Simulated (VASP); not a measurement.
# SbPbBrO2 (I4mm) in VASP: notebook, part 2 of 2

VASP 6.6.1. The steps go on from the part before.

### Step 3. Single point, LDA

INCAR reads:

```
  ALGO = Normal
  EDIFF = 1E-6
  ENCUT = 520
  GGA = CA
  ISIF = 2
  ISMEAR = 0
  LASPH = T
  LCHARG = T
  LELF = T
  LREAL = F
  LVHAR = T
  LWAVE = F
  NBANDS = 27
  NELM = 100
  PREC = Accurate
  SIGMA = 0.05
```

KPOINTS reads:

```
k-points
0
Gamma
  12 12 12
```

POSCAR reads:

```
SbPbBrO2
1.0
   -1.9659650000      1.9659650000      6.5014280000
    1.9659650000     -1.9659650000      6.5014280000
    1.9659650000      1.9659650000     -6.5014280000
Sb Pb Br O
1 1 1 2
Direct
    0.3289460000      0.3289460000      0.0000000000
    0.6388140000      0.6388140000      0.0000000000
    0.9980070000      0.9980070000      0.0000000000
    0.7550170000      0.2550170000      0.5000000000
    0.2550170000      0.7550170000      0.5000000000
```

Potentials or basis: VASP PAW LDA potentials, release 64 (Sb, Pb_d, Br, O).

Launch:

```sh
$ cat potpaw_LDA.64/Sb/POTCAR potpaw_LDA.64/Pb_d/POTCAR potpaw_LDA.64/Br/POTCAR potpaw_LDA.64/O/POTCAR > POTCAR
$ mpirun -np 1 vasp_std > vasp.out
```

OUTCAR:

```text
EDIFF = 1E-6
   ENCUT = 520
   GGA = CA
   ISIF = 2
   ISMEAR = 0
   LASPH = T
   LREAL = F
   NELM = 100
   PREC = Accurate

 ion  position               nearest neighbor table
   1  0.329  0.329  0.000-   4 2.19   5 2.19   5 2.19   4 2.19   2 3.72   2 3.72   2 3.72   2 3.72

   2  0.639  0.639  0.000-   4 2.48   5 2.48   5 2.48   4 2.48   3 3.33   3 3.33   3 3.33   3 3.33
                             1 3.72   1 3.72   1 3.72   1 3.72
   3  0.998  0.998  0.000-   2 3.33   2 3.33   2 3.33   2 3.33
   4  0.755  0.255  0.500-   1 2.19   1 2.19   2 2.48   2 2.48
   5  0.255  0.755  0.500-   1 2.19   1 2.19   2 2.48   2 2.48

  LATTYP: Found a body centered tetragonal cell.
 ALAT       =     3.9319300000
 C/A-ratio  =     3.3069907145

  Lattice vectors:

 A1 = (  -1.9659650000,   1.9659650000,   6.5014280000)
 A2 = (   1.9659650000,  -1.9659650000,   6.5014280000)
 A3 = (   1.9659650000,   1.9659650000,  -6.5014280000)

Analysis of symmetry for initial positions (statically):
=====================================================================
 Subroutine PRICEL returns:
 Original cell was already a primitive cell.

 Routine SETGRP: Setting up the symmetry group for a
 body centered tetragonal supercell.

 Subroutine GETGRP returns: Found  8 space group operations
 (whereof  8 operations were pure point group operations)
 out of a pool of 16 trial point group operations.

The static configuration has the point symmetry C_4v.

Analysis of symmetry for dynamics (positions and initial velocities):
=====================================================================
 Subroutine PRICEL returns:
 Original cell was already a primitive cell.

 Routine SETGRP: Setting up the symmetry group for a
 body centered tetragonal supercell.

 Subroutine GETGRP returns: Found  8 space group operations
 (whereof  8 operations were pure point group operations)
 out of a pool of 16 trial point group operations.

The dynamic configuration has the point symmetry C_4v.

 Subroutine INISYM returns: Found  8 space group operations
 (whereof  8 operations are pure point group operations),
 and found     1 'primitive' translations

----------------------------------------------------------------------------------------

                                     Primitive cell

  volume of cell :     100.5126

  direct lattice vectors                    reciprocal lattice vectors
    -1.965965000  1.965965000  6.501428000     0.000000000  0.254328027  0.076906181
     1.965965000 -1.965965000  6.501428000     0.254328027  0.000000000  0.076906181
     1.965965000  1.965965000 -6.501428000     0.254328027  0.254328027  0.000000000

  length of vectors
     7.070969014  7.070969014  7.070969014     0.265701536  0.265701536  0.359674145

  position of ions in fractional coordinates (direct lattice)
     0.328946000  0.328946000  0.000000000
     0.638814000  0.638814000  0.000000000
     0.998007000  0.998007000  0.000000000
     0.755017000  0.255017000  0.500000000
     0.255017000  0.755017000  0.500000000

  ion indices of the primitive-cell ions
   primitive index   ion index
                 1           1
                 2           2
[... 29 lines left out ...]

 Following reciprocal coordinates:
            Coordinates               Weight
  0.000000  0.000000  0.000000      1.000000
  0.083333 -0.000000  0.000000      8.000000
  0.166667 -0.000000  0.000000      8.000000
  0.250000 -0.000000  0.000000      8.000000
  0.333333  0.000000  0.000000      8.000000
  0.416667 -0.000000  0.000000      8.000000
[... 16 lines left out ...]
  0.500000  0.166667  0.000000     16.000000
 -0.416667  0.166667 -0.000000     16.000000
 [... further k-points ...]
   k-points           NKPTS =    163   k-points in BZ     NKDIM =    163   number of bands    NBANDS=     27
   number of dos      NEDOS =    301   number of ions     NIONS =      5
   total plane-waves  NPLWV = 157464
   dimension x,y,z NGX =    54 NGY =   54 NGZ =   54
   dimension x,y,z NGXF=   108 NGYF=  108 NGZF=  108
   ions per type =               1   1   1   2
   NGX,Y,Z   is equivalent  to a cutoff of  12.70, 12.70, 12.70 a.u.
   NGXF,Y,Z  is equivalent  to a cutoff of  25.39, 25.39, 25.39 a.u.
 SYSTEM =  unknown system
   PREC   = accura    normal or accurate (medium, high low for compatibility)
   ISTART =      0    job   : 0-new  1-cont  2-samecut
   ICHARG =      2    charge: 1-file 2-atom 10-const
   ISPIN  =      1    spin polarized calculation?
   LNONCOLLINEAR =      F non collinear calculations
   LSORBIT =      F    spin-orbit coupling
   LASPH  =      T    aspherical Exc in radial PAW
   ENCUT  =  520.0 eV  38.22 Ry    6.18 a.u.  13.15 13.15 13.15*2*pi/ulx,y,z
   NELM   =    100;   NELMIN=  2; NELMDL= -5     # of ELM steps
   EDIFF  = 0.1E-05   stopping-criterion for ELM
   LREAL  =      F    real-space projection
   EDIFFG = 0.1E-04   stopping-criterion for IOM
   NSW    =      0    number of steps for IOM
   IBRION =     -1    ionic relax: 0-MD 1-quasi-New 2-CG
   NFREE  =      0    steps in history (QN), initial steepest desc. (CG)
   ISIF   =      2    stress and relaxation
   ISYM   =      2    0-nonsym 1-usesym 2-fastsym
   POTIM  = 0.5000    time-step for ionic-motion
   TEBEG  =    0.0;   TEEND  =   0.0 temperature during run
   PSTRESS=    0.0 pullay stress
   NELECT =      38.0000    total number of electrons
   NUPDOWN=      -1.0000    fix difference up-down
   EMIN   =  10.00;   EMAX   =-10.00  energy-range for DOS
   EFERMI =   0.00;   METHOD = LEGACY
   ISMEAR =     0;   SIGMA  =   0.05  broadening in eV -4-tet -1-fermi 0-gaus
   EFERMI_NEDOS =   21; number of points for ismear=-14 and -15
   IALGO  =     38    algorithm
   IMIX   =      4    mixing-type and parameters
     AMIX     =   0.40;   BMIX     =  1.00
     AMIX_MAG =   1.60;   BMIX_MAG =  1.00
  volume/ion in A,a.u.               =      20.10       135.66
  Fermi-wavevector in a.u.,A,eV,Ry     =   1.183757  2.236977 19.065583  1.401281
  Thomas-Fermi vector in A             =   2.319985
   LORBIT       =      0    0 simple, 1 ext, 2 COOP (PROOUT), +10 PAW based schemes
   GGA     = CA    functional components
   LHFCALC =     F    Hartree Fock is set to
   AEXX    =    0.0000 exact exchange contribution
   IVDW    =     0    specifies the selected vdW correction
   LEPSILON=     F    determine dielectric tensor
   LRPA    =     F    only Hartree local field effects (RPA)
 non-spin polarized calculation
 Gauss-broadening in eV      SIGMA  =   0.05
  energy-cutoff  :      520.00
  volume of cell :      100.51
 maximum number of plane-waves:      2745
 NGX is ok and might be reduce to    54

 number of electron      38.0000002 magnetization

 Free energy of the ion-electron system (eV)
  ---------------------------------------------------
  ext. energy  EPLUGINS =         0.00000000
  ---------------------------------------------------
  free energy    TOTEN  =       -28.56639038 eV

  energy without entropy =      -28.56639038  energy(sigma->0) =      -28.56639038

 E-fermi :   4.6498     XC(G=0): -10.2504

 val. band max:        4.3568358167   @ k =  -0.2500   0.3333   0.2500
 cond. band min:       5.6693788139   @ k =   0.5000   0.5000   0.5000
 fundamental gap:      1.3125429971
 Fermi energy:         4.6498044595

 k-point     1 :       0.0000    0.0000    0.0000
  band No.  band energies     occupation
      1     -13.9963      2.00000
      2     -12.3337      2.00000
      3     -11.1717      2.00000
      4     -11.1717      2.00000
      5     -11.1693      2.00000
      6     -11.1682      2.00000
[... 709 lines left out ...]
     26      12.6376      0.00000
     27      13.6542      0.00000

 [... further k-points ...]

------------------------ aborting loop because EDIFF is reached ----------------------------------------

  FORCE on cell =-STRESS in cart. coord.  units (eV):
  Direction    XX          YY          ZZ          XY          YZ          ZX
  --------------------------------------------------------------------------------------
  -------------------------------------------------------------------------------------
  Total       -4.1232706     -4.1232706     -3.2421488      0.0000000      0.0000000      0.0000000
  in kB      -65.7252283    -65.7252283    -51.6800845      0.0000000      0.0000000      0.0000000
  external PRESSURE =     -61.0435137 kB  Pullay stress =       0.0000000 kB

 VOLUME and BASIS-vectors are now :
 -----------------------------------------------------------------------------
  energy-cutoff  :      520.00
  volume of cell :      100.51
      direct lattice vectors                 reciprocal lattice vectors
    -1.965965000  1.965965000  6.501428000     0.000000000  0.254328027  0.076906181
     1.965965000 -1.965965000  6.501428000     0.254328027  0.000000000  0.076906181
     1.965965000  1.965965000 -6.501428000     0.254328027  0.254328027  0.000000000

 POSITION                                       TOTAL-FORCE (eV/Angst)
 -----------------------------------------------------------------------------------
      0.00000      0.00000      4.27724        -0.000000     -0.000000     -0.589147
      0.00000      0.00000      8.30641        -0.000000     -0.000000      0.546682
      0.00000      0.00000     12.97694         0.000000      0.000000      0.111979
      0.00000      1.96596      3.31595        -0.000000      0.000000     -0.034757
      1.96596      0.00000      3.31595         0.000000      0.000000     -0.034757
 -----------------------------------------------------------------------------------
    total drift:                                0.000000      0.000000      0.000098

  FREE ENERGIE OF THE ION-ELECTRON SYSTEM (eV)
  ---------------------------------------------------
  free  energy   TOTEN  =       -28.5663903785 eV

  energy  without entropy=      -28.5663903785  energy(sigma->0) =      -28.56639038
```

Wall time 9.2 min (1 thread of Intel Xeon 6975P-C (Granite Rapids), shared host); peak memory 0.67 GiB.

What came out:

```
Free energy            : -28.5664 eV
Pressure               : -6.1 GPa
Largest force          : 0.589 eV/Å
Band gap on the k mesh : 1.31 eV (least direct gap 2.07 eV)
```

Forces in eV/Å, atoms in the order of the input:
```
Sb   0.000  0.000 -0.589
Pb   0.000  0.000  0.547
Br   0.000  0.000  0.112
O    0.000  0.000 -0.035
O    0.000  0.000 -0.035
```

Stress tensor (GPa, compression positive):
```
-6.57  0.00  0.00
 0.00 -6.57  0.00
 0.00  0.00 -5.17
```

Levels at points of the mesh, in eV from the valence-band top:
| k point | band 15 | band 16 | band 17 | band 18 | band 19 | band 20 | band 21 | band 22 | band 23 | band 24 |
| --- | --- | --- | --- | --- | --- | --- | --- | --- | --- | --- |
| (0.00, 0.00, 0.00) | -1.75 | -1.75 | -1.30 | -1.30 | -0.70 | 1.63 | 4.11 | 5.14 | 5.14 | 6.11 |
| (0.50, 0.00, 0.00) | -2.58 | -1.70 | -1.13 | -0.96 | -0.10 | 3.12 | 4.11 | 5.00 | 5.11 | 5.80 |
| (0.50, 0.50, 0.00) | -2.28 | -2.09 | -1.77 | -1.44 | -0.69 | 2.09 | 3.75 | 4.42 | 4.67 | 6.03 |
| (0.50, 0.50, 0.50) | -1.74 | -1.37 | -1.17 | -1.17 | -0.91 | 1.31 | 4.23 | 4.35 | 4.35 | 6.74 |

Caveat: the cell stands under tension; spin-orbit coupling is left out, which moves the levels of the heavy elements. A k mesh can miss the band edges.
